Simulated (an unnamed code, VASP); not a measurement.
# One calculation of B3As2N, two programs

Contents of POSCAR:

```
B3As2N
1.0
    3.1723317745      0.0000000000      0.0000000000
   -1.5861658872      2.7473199060      0.0000000000
    0.0000000000      0.0000000000      7.6938075173
N As B
1 2 3
Direct
    0.0000000000      0.0000000000     -0.0110000701
    0.3333333333      0.6666666667      0.3204996470
    0.6666666667      0.3333333333      0.6829839771
    0.3333333333      0.6666666667      0.0549325032
    0.6666666667      0.3333333333      0.4168232182
    0.0000000000      0.0000000000      0.7857607246
```

Contents of INCAR.step1:

```
SYSTEM = B3As2N
PREC = Accurate ; ENCUT = 520
EDIFF = 1E-5 ; ISMEAR = -1
SIGMA = 0.02 ; LREAL = .False.
LASPH = .True. ; NELM = 60
ALGO = Normal ; ISIF = 2
LWAVE = .True. ; NBANDS = 21
GGA = PE
```

INCAR.step2

```
SYSTEM = B3As2N
PREC = Accurate ; ENCUT = 520
EDIFF = 1E-7 ; ISMEAR = -1
SIGMA = 0.02 ; LREAL = .False.
LASPH = .True. ; NELM = 60
ALGO = Normal ; ISIF = 2
LWAVE = .False. ; LCHARG = .True.
GGA = PE ; LHFCALC = .True.
HFSCREEN = 0.2079 ; PRECFOCK = Fast
LELF = .True. ; LVHAR = .True.
NBANDS = 21 ; ISTART = 1
```

KPOINTS

```
Automatic mesh
0
Gamma
  6 6 2
  0 0 0
```

Input for the unnamed code:

```yaml
crystal:
  lattice:
    - [3.1723317745, 0.0, 0.0]
    - [-1.5861658872, 2.747319906, 0.0]
    - [0.0, 0.0, 7.6938075173]
  atoms:
    - { symbol: "N", position: [0.0, 0.0, -0.0110000701] }
    - { symbol: As, position: [0.3333333333, 0.6666666667, 0.320499647] }
    - { symbol: As, position: [0.6666666667, 0.3333333333, 0.6829839771] }
    - { symbol: B, position: [0.3333333333, 0.6666666667, 0.0549325032] }
    - { symbol: B, position: [0.6666666667, 0.3333333333, 0.4168232182] }
    - { symbol: B, position: [0.0, 0.0, 0.7857607246] }
kpoints:
  mp_grid: { grid: [6, 6, 2] }
  band_path:
    path:
      - [0.0, 0.0, 0.0]
      - [0.5, 0.0, 0.0]
      - [0.3333333333, 0.3333333333, 0.0]
      - [0.0, 0.0, 0.5]
      - [0.5, 0.0, 0.5]
      - [0.3333333333, 0.3333333333, 0.5]
      - [0.0333333333, 0.0333333333, 0.0]
    npoints: 1
hamiltonian:
  xc: hse06
scf:
  occupations: { method: fermi_dirac, width: 0.02 }
  n_extra_bands: 5
output:
  forces: true
  stress: true
  eigenvalues: true
  write_density: true
  write_potential: true
  elf: true
  volumetric_format: npy
```

Alike in both runs: task single point; functional HSE06; k mesh 6 × 6 × 2; occupations fermi-dirac, width 0.02 eV; no spin polarisation.

|  | VASP | unnamed code |
| --- | --- | --- |
| version | VASP 6.6.1 | unnamed code |
| potentials or method | VASP PAW PBE potentials, release 64 (N, As, B) | plane waves, PAW |
| plane-wave cutoff (eV) | 520 | 420 |
| valence electrons in the cell | 24 | 44 |

|  | VASP | unnamed code | unnamed code less VASP |
| --- | --- | --- | --- |
| pressure (GPa) | -1.8 | -1.9 | -0.07 |
| traceless stress, the component that is largest in VASP (GPa) | 0.33 | 0.28 | -0.053 |
| rms of the force components (eV/Å) | 0.052 | 0.050 | -0.0020 |

Atom by atom the forces differ by 0.005 eV/Å (rms over components). With one functional, cell and mesh, what is left measures potentials, basis and numerics. VASP's potentials hold 24 valence electrons a cell and the unnamed code's 44, so a difference there can come from the potentials and not from the codes. The unnamed code's warnings: stress exchange threshold loose, stress scf threshold loose.

Cost of the runs:

- unnamed code: 40 s of wall time on 4 threads of an Arm Neoverse V2, started by `dft run input.yaml --threads 4 --pin off --max-ram 6451MiB --backend cpu --events-out ev --progress --plain --runs-dir out`.

Each time is that of a single run on a host shared with other jobs, which can slow it. A run may also have computed things that aren't shown. The unnamed code was a development build. These times show the scale of the cost.
